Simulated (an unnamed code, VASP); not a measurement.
**One calculation of WSe2, two programs**

```
W Se
1.0
     3.31785    0.00000    0.00000
    -1.65893    2.87335    0.00000
     0.00000    0.00000   24.06852
W Se
2 4
Direct
  0.66667 0.33333 0.14154
  0.33333 0.66667 0.85846
  0.33333 0.66667 0.21059
  0.66667 0.33333 0.92756
  0.33333 0.66667 0.07244
  0.66667 0.33333 0.78941
```

Alike in both runs: task relaxation of the atoms; functional PBE; dispersion D3(BJ); k mesh 9 × 9 × 2; occupations gaussian, width 0.02 eV; no spin polarisation.

```csv
,VASP,unnamed code
version,VASP 6.6.1,unnamed code
potentials or method,"VASP PAW PBE potentials, release 64 (W_sv, Se)","scalar-relativistic, plane waves, PAW"
plane-wave cutoff (eV),520,420
valence electrons in the cell,52,92
```

|  | VASP | unnamed code | unnamed code less VASP |
| --- | --- | --- | --- |
| gap on the k mesh at the Fermi level, each at its own relaxed structure (eV) | 1.33 | 1.32 | -0.007 |

VASP's potentials hold 52 valence electrons a cell and the unnamed code's 92, so a difference there can come from the potentials and not from the codes. The unnamed code's warnings: stress scf threshold loose.

Neither program's run includes spin-orbit coupling.

Cost of the runs:

|  | VASP | unnamed code |
| --- | --- | --- |
| wall time | not given | 74 s |
| run on | 2 cores (one MPI rank each) | 1 thread |
| processor | Intel Xeon Platinum 8488C (Sapphire Rapids) | Arm Neoverse V2 |
| launch command | `mpirun -np 2 vasp_std > vasp.out` | `dft run input.yaml --threads 1 --pin off --max-ram 2560MiB --backend cpu --events-out ev --progress --plain --runs-dir out` |

Each time is that of a single run on a host shared with other jobs, which can slow it. The unnamed code's time covers its whole relaxation, of 6 steps. The unnamed code was a development build. These times show the scale of the cost.
